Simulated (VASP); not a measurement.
# MgSe (P6_3mc) in VASP: notebook

The runs below take MgSe through single point, with PBE.

All numbers are computed with VASP 6.6.1; they aren't measurements. Logs are shortened: lines on timing, memory, paths and dates and some standing lists are left out, and cuts for length are marked.

**1. The cell of the first run**

The structure is hexagonal, space group P6_3mc (No. 186). The conventional cell has a = 3.685 Å, b = 3.685 Å, c = 5.985 Å, α = 90.00°, β = 90.00°, γ = 120.00°. Mg (site symmetry 3m) has 4 Se at 2.25 to 2.26 Å within 3.0 Å. Within 3.0 Å of Se (site symmetry 3m) lie 4 Mg at 2.25 to 2.26 Å.

**2. Single point, PBE**

INCAR reads:

```
SYSTEM = MgSe
PREC     = Accurate       ! precision mode
ENCUT    = 600            ! plane-wave cutoff, eV
EDIFF    = 1E-6           ! SCF threshold, eV
ISMEAR   = 0              ! smearing method
SIGMA    = 0.1            ! smearing width, eV
LREAL    = .False.        ! projectors in reciprocal space
LASPH    = .True.         ! aspherical terms in the spheres
NELM     = 120            ! most SCF steps
ALGO     = Normal         ! electronic algorithm
ISIF     = 2              ! what is computed and relaxed
LWAVE    = .False.        ! write WAVECAR
LCHARG   = .False.        ! write CHGCAR
GGA      = PE             ! functional
NBANDS   = 16             ! bands
GGA_COMPAT= .False.
```

KPOINTS reads:

```
regular mesh
0
Gamma
  6 6 4
  0 0 0
```

POSCAR reads:

```
MgSe
1.0
    3.6846086586      0.0000000000      0.0000000000
   -1.8423043293      3.1909647013      0.0000000000
    0.0000000000      0.0000000000      5.9845717968
Mg Se
2 2
Direct
    0.3333333333      0.6666666667      0.4986104478
    0.6666666667      0.3333333333     -0.0013895522
    0.3333333333      0.6666666667      0.8763895522
    0.6666666667      0.3333333333      0.3763895522
```

Potentials or basis: VASP PAW PBE potentials, release 64 (Mg, Se).

Started as:

```bash
$ cat potpaw_PBE.64/Mg/POTCAR potpaw_PBE.64/Se/POTCAR > POTCAR
$ mpirun -np 1 vasp_std > vasp.out
```

OUTCAR:

```text
SYSTEM = MgSe
   PREC = Accurate
   ENCUT = 600
   EDIFF = 1E-6
   ISMEAR = 0
   LREAL = .False.
   LASPH = .True.
   NELM = 120
   ISIF = 2
   GGA = PE

 ion  position               nearest neighbor table
   1  0.333  0.667  0.499-   4 2.25   4 2.25   4 2.25   3 2.26
   2  0.667  0.333  0.999-   3 2.25   3 2.25   3 2.25   4 2.26
   3  0.333  0.667  0.876-   2 2.25   2 2.25   2 2.25   1 2.26
   4  0.667  0.333  0.376-   1 2.25   1 2.25   1 2.25   2 2.26

  LATTYP: Found a hexagonal cell.
 ALAT       =     3.6846086586
 C/A-ratio  =     1.6242082542

  Lattice vectors:

 A1 = (   3.6846086586,   0.0000000000,   0.0000000000)
 A2 = (  -1.8423043293,   3.1909647013,   0.0000000000)
 A3 = (   0.0000000000,   0.0000000000,   5.9845717968)

Analysis of symmetry for initial positions (statically):
=====================================================================
 Subroutine PRICEL returns:
 Original cell was already a primitive cell.

 Routine SETGRP: Setting up the symmetry group for a
 hexagonal supercell.

 Subroutine GETGRP returns: Found 12 space group operations
 (whereof  6 operations were pure point group operations)
 out of a pool of 24 trial point group operations.

The static configuration has the point symmetry C_3v.
 The point group associated with its full space group is C_6v.

Analysis of symmetry for dynamics (positions and initial velocities):
=====================================================================
 Subroutine PRICEL returns:
 Original cell was already a primitive cell.

 Routine SETGRP: Setting up the symmetry group for a
 hexagonal supercell.

 Subroutine GETGRP returns: Found 12 space group operations
 (whereof  6 operations were pure point group operations)
 out of a pool of 24 trial point group operations.

The dynamic configuration has the point symmetry C_3v.
 The point group associated with its full space group is C_6v.

 Subroutine INISYM returns: Found 12 space group operations
 (whereof  6 operations are pure point group operations),
 and found     1 'primitive' translations

----------------------------------------------------------------------------------------

                                     Primitive cell

  volume of cell :      70.3633

  direct lattice vectors                    reciprocal lattice vectors
     3.684608659  0.000000000  0.000000000     0.271399243  0.156692426  0.000000000
    -1.842304329  3.190964701  0.000000000     0.000000000  0.313384852  0.000000000
     0.000000000  0.000000000  5.984571797     0.000000000  0.000000000  0.167096333

  length of vectors
     3.684608659  3.684608659  5.984571797     0.313384852  0.313384852  0.167096333

  position of ions in fractional coordinates (direct lattice)
     0.333333333  0.666666667  0.498610448
     0.666666667  0.333333333  0.998610448
     0.333333333  0.666666667  0.876389552
     0.666666667  0.333333333  0.376389552

  ion indices of the primitive-cell ions
   primitive index   ion index
                 1           1
                 2           2
                 3           3
                 4           4

----------------------------------------------------------------------------------------

 KPOINTS: regular mesh

Automatic generation of k-mesh.
 Grid dimensions read from file:
 generate k-points for:    6    6    4

 Generating k-lattice:

  Cartesian coordinates                     Fractional coordinates (reciprocal lattice)
     0.045233207  0.026115404  0.000000000     0.166666667 -0.000000000  0.000000000
     0.000000000  0.052230809  0.000000000     0.000000000  0.166666667  0.000000000
     0.000000000  0.000000000  0.041774083     0.000000000  0.000000000  0.250000000

  Length of vectors
     0.052230809  0.052230809  0.041774083

  Shift w.r.t. Gamma in fractional coordinates (k-lattice)
     0.000000000  0.000000000  0.000000000

 Subroutine IBZKPT returns following result:
 ===========================================

 Found     21 irreducible k-points:

 Following reciprocal coordinates:
            Coordinates               Weight
  0.000000  0.000000  0.000000      1.000000
  0.166667  0.000000  0.000000      6.000000
  0.333333  0.000000  0.000000      6.000000
  0.500000  0.000000  0.000000      3.000000
  0.166667  0.166667  0.000000      6.000000
  0.333333  0.166667  0.000000     12.000000
[... 13 lines left out ...]
  0.333333  0.166667  0.500000     12.000000
  0.333333  0.333333  0.500000      2.000000
   k-points           NKPTS =     21   k-points in BZ     NKDIM =     21   number of bands    NBANDS=     16
   number of dos      NEDOS =    301   number of ions     NIONS =      4
   total plane-waves  NPLWV =  43200
   dimension x,y,z NGX =    30 NGY =   30 NGZ =   48
   dimension x,y,z NGXF=    60 NGYF=   60 NGZF=   96
   ions per type =               2   2
   NGX,Y,Z   is equivalent  to a cutoff of  13.54, 13.54, 13.33 a.u.
   NGXF,Y,Z  is equivalent  to a cutoff of  27.07, 27.07, 26.67 a.u.
 SYSTEM =  MgSe
   PREC   = accura    normal or accurate (medium, high low for compatibility)
   ISTART =      0    job   : 0-new  1-cont  2-samecut
   ICHARG =      2    charge: 1-file 2-atom 10-const
   ISPIN  =      1    spin polarized calculation?
   LNONCOLLINEAR =      F non collinear calculations
   LSORBIT =      F    spin-orbit coupling
   LASPH  =      T    aspherical Exc in radial PAW
   ENCUT  =  600.0 eV  44.10 Ry    6.64 a.u.   7.36  7.36 11.95*2*pi/ulx,y,z
   NELM   =    120;   NELMIN=  2; NELMDL= -5     # of ELM steps
   EDIFF  = 0.1E-05   stopping-criterion for ELM
   LREAL  =      F    real-space projection
   EDIFFG = 0.1E-04   stopping-criterion for IOM
   NSW    =      0    number of steps for IOM
   IBRION =     -1    ionic relax: 0-MD 1-quasi-New 2-CG
   NFREE  =      0    steps in history (QN), initial steepest desc. (CG)
   ISIF   =      2    stress and relaxation
   ISYM   =      2    0-nonsym 1-usesym 2-fastsym
   POTIM  = 0.5000    time-step for ionic-motion
   TEBEG  =    0.0;   TEEND  =   0.0 temperature during run
   PSTRESS=    0.0 pullay stress
   NELECT =      16.0000    total number of electrons
   NUPDOWN=      -1.0000    fix difference up-down
   EMIN   =  10.00;   EMAX   =-10.00  energy-range for DOS
   EFERMI =   0.00;   METHOD = LEGACY
   ISMEAR =     0;   SIGMA  =   0.10  broadening in eV -4-tet -1-fermi 0-gaus
   EFERMI_NEDOS =   21; number of points for ismear=-14 and -15
   IALGO  =     38    algorithm
   IMIX   =      4    mixing-type and parameters
     AMIX     =   0.40;   BMIX     =  1.00
     AMIX_MAG =   1.60;   BMIX_MAG =  1.00
  volume/ion in A,a.u.               =      17.59       118.71
  Fermi-wavevector in a.u.,A,eV,Ry     =   0.999231  1.888273 13.584915  0.998463
  Thomas-Fermi vector in A             =   2.131508
   LORBIT       =      0    0 simple, 1 ext, 2 COOP (PROOUT), +10 PAW based schemes
   GGA     = PE    functional components
   LHFCALC =     F    Hartree Fock is set to
   AEXX    =    0.0000 exact exchange contribution
   IVDW    =     0    specifies the selected vdW correction
   LEPSILON=     F    determine dielectric tensor
   LRPA    =     F    only Hartree local field effects (RPA)
 non-spin polarized calculation
 Gauss-broadening in eV      SIGMA  =   0.10
  energy-cutoff  :      600.00
  volume of cell :       70.36
 maximum number of plane-waves:      2388
 NGX is ok and might be reduce to    30
   NGX = 15   NGY = 15   NGZ = 23

 number of electron      15.9999998 magnetization

 Free energy of the ion-electron system (eV)
  ---------------------------------------------------
  ext. energy  EPLUGINS =         0.00000000
  ---------------------------------------------------
  free energy    TOTEN  =       -11.34182704 eV

  energy without entropy =      -11.34182704  energy(sigma->0) =      -11.34182704

 E-fermi :   4.1310     XC(G=0):  -9.8057

 val. band max:        3.7194864912   @ k =   0.0000   0.0000   0.0000
 cond. band min:       7.3365266487   @ k =   0.3333   0.3333   0.0000
 fundamental gap:      3.6170401576
 Fermi energy:         4.1310144080

 k-point     1 :       0.0000    0.0000    0.0000
  band No.  band energies     occupation
      1      -9.7442      2.00000
      2      -8.3945      2.00000
      3      -1.3444      2.00000
      4       3.0168      2.00000
      5       3.0168      2.00000
      6       3.6553      2.00000
[... 8 lines left out ...]
     15      12.6360      0.00000
     16      13.1702      0.00000

 k-point     2 :       0.1667    0.0000    0.0000
  band No.  band energies     occupation
      1      -9.5051      2.00000
      2      -8.2580      2.00000
      3      -1.0290      2.00000
      4       1.6964      2.00000
      5       2.4465      2.00000
      6       2.6309      2.00000
[... 8 lines left out ...]
     15      12.2623      0.00000
     16      12.8760      0.00000

 k-point     3 :       0.3333    0.0000    0.0000
  band No.  band energies     occupation
      1      -8.9046      2.00000
      2      -8.0125      2.00000
      3      -0.2008      2.00000
      4      -0.1172      2.00000
      5       0.7355      2.00000
      6       2.0763      2.00000
[... 8 lines left out ...]
     15      13.6072      0.00000
     16      14.6131      0.00000

 k-point     4 :       0.5000    0.0000    0.0000
  band No.  band energies     occupation
      1      -8.4504      2.00000
      2      -7.9832      2.00000
      3      -0.9174      2.00000
      4      -0.0200      2.00000
      5       0.6761      2.00000
      6       1.8518      2.00000
[... 8 lines left out ...]
     15      14.1149      0.00000
     16      15.4487      0.00000
[... 267 lines left out ...]
 k-point    19 :       0.1667    0.1667    0.5000
  band No.  band energies     occupation
      1      -8.6170      2.00000
      2      -8.6170      2.00000
      3       0.0782      2.00000
      4       0.0782      2.00000
      5       1.9966      2.00000
      6       1.9966      2.00000
[... 8 lines left out ...]
     15      13.2764      0.00000
     16      13.2764      0.00000

 k-point    20 :       0.3333    0.1667    0.5000
  band No.  band energies     occupation
      1      -8.2174      2.00000
      2      -8.2174      2.00000
      3      -0.7103      2.00000
      4      -0.7103      2.00000
      5       1.3492      2.00000
      6       1.3492      2.00000
[... 8 lines left out ...]
     15      14.5559      0.00000
     16      14.5559      0.00000

 k-point    21 :       0.3333    0.3333    0.5000
  band No.  band energies     occupation
      1      -8.0746      2.00000
      2      -8.0746      2.00000
      3      -0.4820      2.00000
      4      -0.4820      2.00000
      5       0.3478      2.00000
      6       0.3478      2.00000
[... 8 lines left out ...]
     15      14.1881      0.00000
     16      14.1881      0.00000

------------------------ aborting loop because EDIFF is reached ----------------------------------------

  FORCE on cell =-STRESS in cart. coord.  units (eV):
  Direction    XX          YY          ZZ          XY          YZ          ZX
  --------------------------------------------------------------------------------------
  -------------------------------------------------------------------------------------
  Total       20.4194989     20.4194989     19.5523684      0.0000000      0.0000000      0.0000000
  in kB      464.9531687    464.9531687    445.2085577      0.0000000      0.0000000      0.0000000
  external PRESSURE =     458.3716317 kB  Pullay stress =       0.0000000 kB

 VOLUME and BASIS-vectors are now :
 -----------------------------------------------------------------------------
  energy-cutoff  :      600.00
  volume of cell :       70.36
      direct lattice vectors                 reciprocal lattice vectors
     3.684608659  0.000000000  0.000000000     0.271399243  0.156692426  0.000000000
    -1.842304329  3.190964701  0.000000000     0.000000000  0.313384852  0.000000000
     0.000000000  0.000000000  5.984571797     0.000000000  0.000000000  0.167096333

 POSITION                                       TOTAL-FORCE (eV/Angst)
 -----------------------------------------------------------------------------------
     -0.00000      2.12731      2.98397        -0.000000     -0.000000      0.018815
      1.84230      1.06365      5.97626         0.000000      0.000000      0.018815
     -0.00000      2.12731      5.24482        -0.000000      0.000000     -0.018815
      1.84230      1.06365      2.25253         0.000000      0.000000     -0.018815
 -----------------------------------------------------------------------------------
    total drift:                               -0.000000     -0.000000      0.000164

  FREE ENERGIE OF THE ION-ELECTRON SYSTEM (eV)
  ---------------------------------------------------
  free  energy   TOTEN  =       -11.3418270366 eV

  energy  without entropy=      -11.3418270366  energy(sigma->0) =      -11.34182704
```

It took 28 s on 1 thread of Intel Xeon Platinum 8259CL at 2.50GHz (Skylake/Cascade Lake), shared host; peak memory 0.21 GiB.

Results:

* Free energy: -11.3418 eV
* Pressure: 45.8 GPa
* Largest force: 0.019 eV/Å
* Band gap on the k mesh: 3.62 eV (least direct gap 4.71 eV)

Forces on the atoms (eV/Å):
```
Mg   0.000  0.000  0.019
Mg   0.000  0.000  0.019
Se   0.000  0.000 -0.019
Se   0.000  0.000 -0.019
```

Stress tensor (GPa, compression positive):
```
46.50  0.00  0.00
 0.00 46.50  0.00
 0.00  0.00 44.52
```

Levels at points of the mesh, in eV from the valence-band top:
| k point | band 5 | band 6 | band 7 | band 8 | band 9 | band 10 | band 11 | band 12 |
| --- | --- | --- | --- | --- | --- | --- | --- | --- |
| (0.00, 0.00, 0.00) | -0.70 | -0.06 | -0.06 | 0.00 | 4.73 | 5.20 | 7.55 | 7.55 |
| (0.50, 0.00, 0.00) | -3.04 | -1.87 | -1.66 | -0.61 | 4.10 | 4.69 | 6.29 | 7.24 |
| (0.00, 0.00, 0.50) | -0.40 | -0.40 | -0.40 | -0.40 | 5.87 | 5.87 | 7.67 | 7.67 |
| (0.50, 0.00, 0.50) | -1.34 | -1.34 | -1.32 | -1.32 | 4.16 | 4.16 | 6.03 | 6.03 |

Caveat: the cell stands under pressure.

**3. Single point, PBE**

This run uses another cell than the first one, of 26.73 Å³/atom.

INCAR reads:

```
SYSTEM = MgSe
PREC = Accurate
ENCUT = 600
EDIFF = 1E-6
ISMEAR = 0
SIGMA = 0.1
LREAL = .False.
LASPH = .True.
NELM = 120
ALGO = Normal
ISIF = 2
LWAVE = .False.
LCHARG = .False.
GGA = PE
NBANDS = 16
GGA_COMPAT = .False.
```

KPOINTS is that of step 2.

POSCAR reads:

```
MgSe
1.0
    4.2453488200      0.0000000000      0.0000000000
   -2.1226744100      3.6765799260      0.0000000000
    0.0000000000      0.0000000000      6.8507870999
Mg Se
2 2
Direct
    0.3333333333      0.6666666667      0.4981003279
    0.6666666667      0.3333333333     -0.0018996721
    0.3333333333      0.6666666667      0.8768996721
    0.6666666667      0.3333333333      0.3768996721
```

Potentials or basis: VASP PAW PBE potentials, release 64 (Mg, Se).

Started as:

```bash
$ cat potpaw_PBE.64/Mg/POTCAR potpaw_PBE.64/Se/POTCAR > POTCAR
$ mpirun -np 1 vasp_std > vasp.out
```

It took 39 s on 1 thread of Intel Xeon Platinum 8259CL at 2.50GHz (Skylake/Cascade Lake), shared host; peak memory 0.25 GiB.

Results (log left out):

- Free energy: -15.0591 eV
- Pressure: 0.3 GPa
- Band gap on the k mesh: 2.58 eV

Levels at points of the mesh, in eV from the valence-band top:
| k point | band 5 | band 6 | band 7 | band 8 | band 9 | band 10 | band 11 | band 12 |
| --- | --- | --- | --- | --- | --- | --- | --- | --- |
| (0.00, 0.00, 0.00) | -0.50 | -0.07 | -0.07 | 0.00 | 2.58 | 3.86 | 6.76 | 6.76 |
| (0.50, 0.00, 0.00) | -1.88 | -1.19 | -0.93 | -0.43 | 4.16 | 4.64 | 5.12 | 6.84 |
| (0.00, 0.00, 0.50) | -0.29 | -0.29 | -0.29 | -0.29 | 4.10 | 4.10 | 6.91 | 6.91 |
| (0.50, 0.00, 0.50) | -0.85 | -0.85 | -0.83 | -0.83 | 4.04 | 4.04 | 5.55 | 5.55 |

**4. Single point, PBE**

This run uses another cell than the first one, of 26.93 Å³/atom.

INCAR reads:

```
SYSTEM = MgSe
ALGO = Normal
EDIFF = 1E-6
ENCUT = 600
GGA = PE
GGA_COMPAT = .FALSE.
ISIF = 2
ISMEAR = 0
LASPH = .TRUE.
LCHARG = .TRUE.
LELF = .TRUE.
LREAL = .FALSE.
LVHAR = .TRUE.
LWAVE = .FALSE.
NBANDS = 16
NELM = 120
PREC = Accurate
SIGMA = 0.02
```

KPOINTS reads:

```
k-points
0
G
  6 6 4
  0 0 0
```

POSCAR reads:

```
MgSe
1.0
    4.2571004394      0.0000000000      0.0000000000
   -2.1285502197      3.6867571270      0.0000000000
    0.0000000000      0.0000000000      6.8645583863
Mg Se
2 2
Direct
    0.3333333333      0.6666666667      0.4980230402
    0.6666666667      0.3333333333     -0.0019769598
    0.3333333333      0.6666666667      0.8769769598
    0.6666666667      0.3333333333      0.3769769598
```

Started as:

```bash
$ cat potpaw_PBE.64/Mg/POTCAR potpaw_PBE.64/Se/POTCAR > POTCAR
$ mpirun -np 1 vasp_std > vasp.out
```

It took 41 s on 1 thread of Intel Xeon Platinum 8259CL at 2.50GHz (Skylake/Cascade Lake), shared host; peak memory 0.26 GiB.

The run converged. Its results:

```yaml
Free_energy: -15.0597 eV
Pressure: 0.0 GPa
Band_gap_on_the_k_mesh: 2.55 eV
```

Levels at points of the mesh, in eV from the valence-band top:
```csv
k point,band 5,band 6,band 7,band 8,band 9,band 10,band 11,band 12
"(0.00, 0.00, 0.00)",-0.50,-0.07,-0.07,0.00,2.55,3.83,6.73,6.73
"(0.50, 0.00, 0.00)",-1.87,-1.19,-0.93,-0.43,4.15,4.63,5.11,6.83
"(0.00, 0.00, 0.50)",-0.29,-0.29,-0.29,-0.29,4.06,4.06,6.88,6.88
"(0.50, 0.00, 0.50)",-0.85,-0.85,-0.82,-0.82,4.03,4.03,5.54,5.54
```

**5. Summary**

```tsv
cell	smearing	gap on the mesh (eV)	pressure (GPa)
a = 3.685, b = 3.685, c = 5.985 Å, angles 90.0, 90.0, 120.0°, 4 atoms, atomic positions A	gaussian 0.1 eV	3.62	45.8
a = 4.245, b = 4.245, c = 6.851 Å, angles 90.0, 90.0, 120.0°, 4 atoms, atomic positions B	gaussian 0.1 eV	2.58	0.3
a = 4.257, b = 4.257, c = 6.865 Å, angles 90.0, 90.0, 120.0°, 4 atoms, atomic positions C	gaussian 0.02 eV	2.55	0.0
```

Alike in all rows: task single point; level PBE; potentials or basis VASP PAW PBE potentials, release 64 (Mg, Se); no spin polarisation; k mesh 6 × 6 × 4; cutoff (eV) 600.

Caveats: the cell stands under pressure (at least some runs).

Absolute energies hang on the potentials; compare differences alone.
